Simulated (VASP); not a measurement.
Set up this calculation in VASP 6.6.1, as the native input.

```
Task                   : single point
Functional             : PBE
Potentials or basis    : VASP PAW PBE potentials, release 64 (Al, Ga_d, P)
Cutoff                 : 500 eV
k mesh                 : 3 × 3 × 4
Occupations            : gaussian, width 0.2 eV
Spin                   : no spin polarisation
Dipole correction      : no
Further INCAR settings : ALGO = Normal; EDIFF = 1e-06; NBANDS = 26
```

The structure of Al2GaP3 lies in POSCAR:

```
Al2GaP3
1.0
    3.4683291156     -4.6527205953      0.0000000000
    3.4683291156      4.6527205953      0.0000000000
    0.0000000000      0.0000000000      3.4730234208
Al Ga P
2 1 3
Direct
    0.0000000000      0.5000000000      0.5000000000
    0.5000000000      0.0000000000      0.5000000000
    0.5000000000      0.5000000000      0.5000000000
    0.2602416631      0.7397583369      0.0000000000
    0.7397583369      0.2602416631      0.0000000000
    0.0000000000      0.0000000000      0.0000000000
```

The cell was generated, and may not be a known phase.

One way to write it, as run:

INCAR

```
  PREC = Accurate
  ENCUT = 500
  EDIFF = 1E-6
  ISMEAR = 0
  SIGMA = 0.2
  LREAL = F
  LASPH = T
  NELM = 120
  ALGO = Normal
  ISIF = 2
  LWAVE = F
  LCHARG = F
  GGA = PE
  NBANDS = 26
  GGA_COMPAT = F
```

KPOINTS

```
regular mesh
0
Gamma
  3 3 4
```

Potentials or basis: VASP PAW PBE potentials, release 64 (Al, Ga_d, P).

The run is started by

```sh
$ cat potpaw_PBE.64/Al/POTCAR potpaw_PBE.64/Ga_d/POTCAR potpaw_PBE.64/P/POTCAR > POTCAR
$ mpirun -np 1 vasp_std > vasp.out
```

It gave:

| Quantity | Value |
| --- | --- |
| Pressure | -0.2 GPa |
| Largest force | 0.008 eV/Å |
| Band gap on the k mesh | zero (bands 17 and 18 overlap by 2.29 eV) |

Caveat: the k points lie up to 0.45 Å⁻¹ apart, too coarse for converged energies and pressures of a metal.

Wall time 82 s on 1 thread of Intel Xeon 8481C, on a shared host, peak memory 0.22 GiB.
